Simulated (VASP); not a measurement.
Set up this calculation in VASP 6.6.1, as the native input.

```yaml
Task: single point
Functional: r2SCAN
Potentials_or_basis: VASP PAW PBE potentials, release 64 (Sn_d, O)
Cutoff: 520 eV
k_mesh: 9 × 9 × 1
Occupations: gaussian, width 0.01 eV
Spin: no spin polarisation
Dipole_correction: yes
Further_INCAR_settings: ALGO = Normal; EDIFF = 1e-06; NBANDS = 20
```

The system is SnO2, a slab with vacuum.

```
Sn O
1.0
     3.06210    0.00000    0.00000
    -1.53105    2.65185    0.00000
     0.00000    0.00000   28.88642
Sn O
1 2
Direct
  0.33333 0.66667 0.31157
  0.66667 0.33333 0.35337
  0.66667 0.33333 0.26976
```

These files were run (other wordings do the same):

POSCAR

```
SnO2
1.0
    3.0620983143      0.0000000000      0.0000000000
   -1.5310491572      2.6518549290      0.0000000000
    0.0000000000      0.0000000000     28.8864204808
Sn O
1 2
Direct
    0.3333333333      0.6666666667      0.3115650832
    0.6666666667      0.3333333333      0.3533667837
    0.6666666667      0.3333333333      0.2697633827
```

INCAR.step1

```
PREC = Accurate ; ENCUT = 520
ISMEAR = 0 ; SIGMA = 0.01
LREAL = F ; LASPH = T
NELM = 100 ; LDIPOL = T
IDIPOL = 3 ; DIPOL = 0.5 0.5 0.312
NBANDS = 20 ; GGA = PE
ALGO = Normal ; EDIFF = 1E-4
LWAVE = T ; LCHARG = F
```

INCAR.step2

```
PREC = Accurate ; ENCUT = 520
EDIFF = 1E-6 ; ISMEAR = 0
SIGMA = 0.01 ; LREAL = F
LASPH = T ; NELM = 100
ALGO = Normal ; ISIF = 2
LWAVE = F ; LCHARG = T
LDIPOL = T ; IDIPOL = 3
DIPOL = 0.5 0.5 0.312 ; METAGGA = R2SCAN
LMIXTAU = T ; LELF = T
LVHAR = T ; LVACPOTAV = T
NBANDS = 20 ; ISTART = 1
```

KPOINTS

```
regular mesh
0
Gamma
  9 9 1
```

Potentials or basis: VASP PAW PBE potentials, release 64 (Sn_d, O).

Run with:

```console
$ cat potpaw_PBE.64/Sn_d/POTCAR potpaw_PBE.64/O/POTCAR > POTCAR
$ cp INCAR.step1 INCAR
$ mpirun -np 1 vasp_std > vasp.out
$ cp INCAR.step2 INCAR
$ mpirun -np 1 vasp_std > vasp.out
```

It gave:

The largest force is 0.113 eV/Å, the band gap on the k mesh is 1.02 eV (least direct gap 1.75 eV) and the ionisation potential of the upper face is 8.86 eV.

Caveat: the PAW data sets were made with another functional, which shifts forces and pressure a little; spin-orbit coupling is left out, which moves the levels of the heavy elements.

Wall time 3 min on 1 thread of Intel(R) Xeon(R) 6975P-C (Granite Rapids) (shared host), peak memory 0.39 GiB.
